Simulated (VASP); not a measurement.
# C3N4 (P1) in VASP: single point with r2SCAN

Aim: the single point of C3N4 with r2SCAN.

All numbers are computed with VASP 6.6.1; they aren't measurements. Logs are shortened: lines on timing, memory, paths and dates and some standing lists are left out, and cuts for length are marked.

**1. The cell of the first run**

The typed cell holds 7 atoms: a = 3.457 Å, b = 3.457 Å, c = 3.457 Å, α = 90.00°, β = 90.00°, γ = 90.00°.

**2. Single point, r2SCAN**

POSCAR

```
C3N4
1.0
    3.4567650000      0.0000000000      0.0000000000
    0.0000000000      3.4567650000      0.0000000000
    0.0000000000      0.0000000000      3.4567650000
C N
3 4
Direct
    0.0077636171      0.0043558067      0.4990932273
    0.4758535799      0.0114109579      0.0003708670
   -0.0127098602      0.5172448807     -0.0023614564
    0.2516115501      0.2512386581      0.7306227065
    0.7465167577      0.7634860918      0.7737199376
    0.2402784106      0.7706277401      0.2288275309
    0.7590333737      0.2454800948      0.2341168694
```

INCAR.step1

```
  ALGO = Normal
  EDIFF = 1E-5
  ENCUT = 580
  GGA = PE
  GGA_COMPAT = F
  ISMEAR = 0
  LASPH = T
  LCHARG = F
  LREAL = F
  LWAVE = T
  NBANDS = 25
  NELM = 120
  PREC = Accurate
  SIGMA = 0.01
```

INCAR.step2

```
  ALGO = Normal
  EDIFF = 1E-6
  ENCUT = 580
  GGA_COMPAT = F
  ISIF = 2
  ISMEAR = 0
  ISTART = 1
  LASPH = T
  LCHARG = F
  LMIXTAU = T
  LREAL = F
  LWAVE = F
  METAGGA = R2SCAN
  NBANDS = 25
  NELM = 120
  PREC = Accurate
  SIGMA = 0.01
```

KPOINTS

```
k-points
0
Gamma
  2 2 2
```

Potentials or basis: VASP PAW PBE potentials, release 64 (C, N).

Started as:

```
> cat potpaw_PBE.64/C/POTCAR potpaw_PBE.64/N/POTCAR > POTCAR
> cp INCAR.step1 INCAR
> mpirun -np 1 vasp_std > vasp.out
> cp INCAR.step2 INCAR
> mpirun -np 1 vasp_std > vasp.out
```

OUTCAR:

```text
EDIFF = 1E-6
   ENCUT = 580
   ISIF = 2
   ISMEAR = 0
   ISTART = 1
   LASPH = T
   LREAL = F
   METAGGA = R2SCAN
   NELM = 120
   PREC = Accurate

 ion  position               nearest neighbor table
   1  0.008  0.004  0.499-   4 1.44   6 1.47   7 1.51   5 1.55
   2  0.476  0.011  0.000-   6 1.41   4 1.47   5 1.49   7 1.51
   3  0.987  0.517  0.998-   5 1.42   6 1.47   7 1.47   4 1.59
   4  0.252  0.251  0.731-   1 1.44   2 1.47   3 1.59
   5  0.747  0.763  0.774-   3 1.42   2 1.49   1 1.55
   6  0.240  0.771  0.229-   2 1.41   3 1.47   1 1.47
   7  0.759  0.245  0.234-   3 1.47   2 1.51   1 1.51

  LATTYP: Found a simple cubic cell.
 ALAT       =     3.4567650000

  Lattice vectors:

 A1 = (   3.4567650000,   0.0000000000,   0.0000000000)
 A2 = (   0.0000000000,   3.4567650000,   0.0000000000)
 A3 = (   0.0000000000,   0.0000000000,   3.4567650000)

Analysis of symmetry for initial positions (statically):
=====================================================================
 Subroutine PRICEL returns:
 Original cell was already a primitive cell.

 Routine SETGRP: Setting up the symmetry group for a
 simple cubic supercell.

 Subroutine GETGRP returns: Found  1 space group operations
 (whereof  1 operations were pure point group operations)
 out of a pool of 48 trial point group operations.

The static configuration has the point symmetry C_1 .

Analysis of symmetry for dynamics (positions and initial velocities):
=====================================================================
 Subroutine PRICEL returns:
 Original cell was already a primitive cell.

 Routine SETGRP: Setting up the symmetry group for a
 simple cubic supercell.

 Subroutine GETGRP returns: Found  1 space group operations
 (whereof  1 operations were pure point group operations)
 out of a pool of 48 trial point group operations.

The dynamic configuration has the point symmetry C_1 .

 Subroutine INISYM returns: Found  1 space group operations
 (whereof  1 operations are pure point group operations),
 and found     1 'primitive' translations

----------------------------------------------------------------------------------------

                                     Primitive cell

  volume of cell :      41.3057

  direct lattice vectors                    reciprocal lattice vectors
     3.456765000  0.000000000  0.000000000     0.289287817  0.000000000  0.000000000
     0.000000000  3.456765000  0.000000000     0.000000000  0.289287817  0.000000000
     0.000000000  0.000000000  3.456765000     0.000000000  0.000000000  0.289287817

  length of vectors
     3.456765000  3.456765000  3.456765000     0.289287817  0.289287817  0.289287817

  position of ions in fractional coordinates (direct lattice)
     0.007763617  0.004355807  0.499093227
     0.475853580  0.011410958  0.000370867
     0.987290140  0.517244881  0.997638544
     0.251611550  0.251238658  0.730622707
     0.746516758  0.763486092  0.773719938
     0.240278411  0.770627740  0.228827531
     0.759033374  0.245480095  0.234116869

  ion indices of the primitive-cell ions
   primitive index   ion index
                 1           1
                 2           2
                 3           3
                 4           4
                 5           5
                 6           6
                 7           7

----------------------------------------------------------------------------------------

 KPOINTS: k-points

Automatic generation of k-mesh.
 Grid dimensions read from file:
 generate k-points for:    2    2    2

 Generating k-lattice:

  Cartesian coordinates                     Fractional coordinates (reciprocal lattice)
     0.144643908  0.000000000  0.000000000     0.500000000  0.000000000  0.000000000
     0.000000000  0.144643908  0.000000000     0.000000000  0.500000000  0.000000000
     0.000000000  0.000000000  0.144643908     0.000000000  0.000000000  0.500000000

  Length of vectors
     0.144643908  0.144643908  0.144643908

  Shift w.r.t. Gamma in fractional coordinates (k-lattice)
     0.000000000  0.000000000  0.000000000

 Subroutine IBZKPT returns following result:
 ===========================================

 Found      8 irreducible k-points:

 Following reciprocal coordinates:
            Coordinates               Weight
  0.000000  0.000000  0.000000      1.000000
  0.500000  0.000000  0.000000      1.000000
  0.000000  0.500000  0.000000      1.000000
  0.000000  0.000000  0.500000      1.000000
  0.500000  0.500000  0.000000      1.000000
  0.000000  0.500000  0.500000      1.000000
  0.500000  0.000000  0.500000      1.000000
  0.500000  0.500000  0.500000      1.000000
   k-points           NKPTS =      8   k-points in BZ     NKDIM =      8   number of bands    NBANDS=     25
   number of dos      NEDOS =    301   number of ions     NIONS =      7
   total plane-waves  NPLWV =  21952
   dimension x,y,z NGX =    28 NGY =   28 NGZ =   28
   dimension x,y,z NGXF=    56 NGYF=   56 NGZF=   56
   ions per type =               3   4
   NGX,Y,Z   is equivalent  to a cutoff of  13.47, 13.47, 13.47 a.u.
   NGXF,Y,Z  is equivalent  to a cutoff of  26.93, 26.93, 26.93 a.u.
 SYSTEM =  unknown system
   PREC   = accura    normal or accurate (medium, high low for compatibility)
   ISTART =      1    job   : 0-new  1-cont  2-samecut
   ICHARG =      0    charge: 1-file 2-atom 10-const
   ISPIN  =      1    spin polarized calculation?
   LNONCOLLINEAR =      F non collinear calculations
   LSORBIT =      F    spin-orbit coupling
   LASPH  =      T    aspherical Exc in radial PAW
   ENCUT  =  580.0 eV  42.63 Ry    6.53 a.u.   6.79  6.79  6.79*2*pi/ulx,y,z
   NELM   =    120;   NELMIN=  2; NELMDL=  0     # of ELM steps
   EDIFF  = 0.1E-05   stopping-criterion for ELM
   LREAL  =      F    real-space projection
   EDIFFG = 0.1E-04   stopping-criterion for IOM
   NSW    =      0    number of steps for IOM
   IBRION =     -1    ionic relax: 0-MD 1-quasi-New 2-CG
   NFREE  =      0    steps in history (QN), initial steepest desc. (CG)
   ISIF   =      2    stress and relaxation
   ISYM   =      2    0-nonsym 1-usesym 2-fastsym
   POTIM  = 0.5000    time-step for ionic-motion
   TEBEG  =    0.0;   TEEND  =   0.0 temperature during run
   PSTRESS=    0.0 pullay stress
   NELECT =      32.0000    total number of electrons
   NUPDOWN=      -1.0000    fix difference up-down
   EMIN   =  10.00;   EMAX   =-10.00  energy-range for DOS
   EFERMI =   0.00;   METHOD = LEGACY
   ISMEAR =     0;   SIGMA  =   0.01  broadening in eV -4-tet -1-fermi 0-gaus
   EFERMI_NEDOS =   21; number of points for ismear=-14 and -15
   IALGO  =     38    algorithm
   IMIX   =      4    mixing-type and parameters
     AMIX     =   0.40;   BMIX     =  1.00
     AMIX_MAG =   1.60;   BMIX_MAG =  1.00
  volume/ion in A,a.u.               =       5.90        39.82
  Fermi-wavevector in a.u.,A,eV,Ry     =   1.503563  2.841322 30.758715  2.260702
  Thomas-Fermi vector in A             =   2.614657
   LORBIT       =      0    0 simple, 1 ext, 2 COOP (PROOUT), +10 PAW based schemes
   METAGGA = R2SCAN    functional components
   LHFCALC =     F    Hartree Fock is set to
   AEXX    =    0.0000 exact exchange contribution
   IVDW    =     0    specifies the selected vdW correction
   LEPSILON=     F    determine dielectric tensor
   LRPA    =     F    only Hartree local field effects (RPA)
 non-spin polarized calculation
 Gauss-broadening in eV      SIGMA  =   0.01
  energy-cutoff  :      580.00
  volume of cell :       41.31
 maximum number of plane-waves:      1357
 NGX is ok and might be reduce to    28

 number of electron      32.0000001 magnetization

 Free energy of the ion-electron system (eV)
  ---------------------------------------------------
  ext. energy  EPLUGINS =         0.00000000
  ---------------------------------------------------
  free energy    TOTEN  =       -61.01642843 eV

  energy without entropy =      -61.01642843  energy(sigma->0) =      -61.01642843

 E-fermi :   9.4847     XC(G=0): -14.0593

 val. band max:        9.3594084628   @ k =   0.0000   0.0000   0.0000
 cond. band min:      11.3735713442   @ k =   0.0000   0.0000   0.0000
 fundamental gap:      2.0141628814
 Fermi energy:         9.4847397780

 k-point     1 :       0.0000    0.0000    0.0000
  band No.  band energies     occupation
      1     -16.7658      2.00000
      2      -9.2907      2.00000
      3      -9.1317      2.00000
      4      -8.7074      2.00000
      5      -6.7931      2.00000
      6      -6.3346      2.00000
[... 17 lines left out ...]
     24      18.4905      0.00000
     25      18.8201      0.00000

 k-point     2 :       0.5000    0.0000    0.0000
  band No.  band energies     occupation
      1     -15.1427      2.00000
      2     -13.5190      2.00000
      3      -8.8671      2.00000
      4      -8.3037      2.00000
      5      -5.8695      2.00000
      6      -1.8110      2.00000
[... 17 lines left out ...]
     24      20.2579      0.00000
     25      20.7279      0.00000

 k-point     3 :       0.0000    0.5000    0.0000
  band No.  band energies     occupation
      1     -15.2966      2.00000
      2     -13.2570      2.00000
      3      -8.7526      2.00000
      4      -8.4756      2.00000
      5      -6.1268      2.00000
      6      -1.8595      2.00000
[... 17 lines left out ...]
     24      20.1836      0.00000
     25      20.5861      0.00000

 k-point     4 :       0.0000    0.0000    0.5000
  band No.  band energies     occupation
      1     -15.2930      2.00000
      2     -13.2533      2.00000
      3      -8.7430      2.00000
      4      -8.5420      2.00000
      5      -6.1126      2.00000
      6      -1.6627      2.00000
[... 17 lines left out ...]
     24      19.9126      0.00000
     25      20.5224      0.00000

 k-point     5 :       0.5000    0.5000    0.0000
  band No.  band energies     occupation
      1     -13.5848      2.00000
      2     -12.4770      2.00000
      3     -12.2851      2.00000
      4      -9.7094      2.00000
      5      -3.4088      2.00000
      6      -3.2375      2.00000
[... 17 lines left out ...]
     24      19.4185      0.00000
     25      20.6579      0.00000

 k-point     6 :       0.0000    0.5000    0.5000
  band No.  band energies     occupation
      1     -13.7195      2.00000
      2     -12.4478      2.00000
      3     -12.2314      2.00000
      4      -9.4902      2.00000
      5      -3.4633      2.00000
      6      -3.0752      2.00000
[... 17 lines left out ...]
     24      20.1291      0.00000
     25      20.4534      0.00000

 k-point     7 :       0.5000    0.0000    0.5000
  band No.  band energies     occupation
      1     -13.4542      2.00000
      2     -12.6725      2.00000
      3     -12.3172      2.00000
      4      -9.5673      2.00000
      5      -3.2873      2.00000
      6      -3.2008      2.00000
[... 17 lines left out ...]
     24      19.9682      0.00000
     25      20.7788      0.00000

 k-point     8 :       0.5000    0.5000    0.5000
  band No.  band energies     occupation
      1     -12.2538      2.00000
      2     -11.7991      2.00000
      3     -11.5642      2.00000
      4     -10.8997      2.00000
      5      -6.3862      2.00000
      6      -6.3333      2.00000
[... 17 lines left out ...]
     24      18.5792      0.00000
     25      22.4385      0.00000

------------------------ aborting loop because EDIFF is reached ----------------------------------------

  FORCE on cell =-STRESS in cart. coord.  units (eV):
  Direction    XX          YY          ZZ          XY          YZ          ZX
  --------------------------------------------------------------------------------------
  -------------------------------------------------------------------------------------
  Total       -0.3750527      0.5779580      0.5352196     -0.8921927      0.9016973      0.4048115
  in kB      -14.5476649     22.4180240     20.7602696    -34.6066587     34.9753268     15.7019586
  external PRESSURE =       9.5435429 kB  Pullay stress =       0.0000000 kB

 VOLUME and BASIS-vectors are now :
 -----------------------------------------------------------------------------
  energy-cutoff  :      580.00
  volume of cell :       41.31
      direct lattice vectors                 reciprocal lattice vectors
     3.456765000  0.000000000  0.000000000     0.289287817  0.000000000  0.000000000
     0.000000000  3.456765000  0.000000000     0.000000000  0.289287817  0.000000000
     0.000000000  0.000000000  3.456765000     0.000000000  0.000000000  0.289287817

 POSITION                                       TOTAL-FORCE (eV/Angst)
 -----------------------------------------------------------------------------------
      0.02684      0.01506      1.72525        -1.816792      0.471835     -0.442723
      1.64491      0.03944      0.00128         3.212648      0.088707     -1.012276
      3.41283      1.78799      3.44860        -0.144158     -1.254246     -0.042177
      0.86976      0.86847      2.52559        -1.033010      0.349150      1.458813
      2.58053      2.63919      2.67457         0.401147      0.057935     -2.478617
      0.83059      2.66388      0.79100        -0.441241     -0.920275      1.719051
      2.62380      0.84857      0.80929        -0.178594      1.206893      0.797929
 -----------------------------------------------------------------------------------
    total drift:                                0.000193     -0.000080     -0.000380

  FREE ENERGIE OF THE ION-ELECTRON SYSTEM (eV)
  ---------------------------------------------------
  free  energy   TOTEN  =       -61.0164284262 eV

  energy  without entropy=      -61.0164284262  energy(sigma->0) =      -61.01642843
```

Run time: 38 s. Hardware: 1 thread of Intel Xeon 8481C, shared host; peak memory 0.16 GiB.

Results:

```
Free energy            : -61.0164 eV
Pressure               : 1.0 GPa
Largest force          : 3.370 eV/Å
Band gap on the k mesh : 2.01 eV
```

Forces in eV/Å, atoms in the order of the input:
```
C   -1.817  0.472 -0.443
C    3.213  0.089 -1.012
C   -0.144 -1.254 -0.042
N   -1.033  0.349  1.459
N    0.401  0.058 -2.479
N   -0.441 -0.920  1.719
N   -0.179  1.207  0.798
```

Levels at points of the mesh, in eV from the valence-band top:
```tsv
k point	band 14	band 15	band 16	band 17	band 18	band 19
(0.00, 0.00, 0.00)	-0.53	-0.24	0.00	2.01	2.51	3.34
(0.50, 0.00, 0.00)	-4.19	-1.71	-1.44	3.21	6.44	7.88
(0.00, 0.50, 0.00)	-4.26	-1.63	-1.38	3.15	5.81	7.98
(0.00, 0.00, 0.50)	-4.18	-1.62	-1.48	3.16	5.95	7.66
(0.50, 0.50, 0.00)	-4.38	-1.16	-0.88	5.57	5.86	8.21
(0.00, 0.50, 0.50)	-4.33	-1.35	-0.77	5.69	6.15	8.20
(0.50, 0.00, 0.50)	-4.39	-1.24	-0.79	5.83	5.98	7.73
(0.50, 0.50, 0.50)	-0.76	-0.48	-0.25	5.07	5.39	5.85
```

Caveat: the k points lie up to 0.91 Å⁻¹ apart; the PAW data sets were made with another functional, which shifts forces and pressure a little.
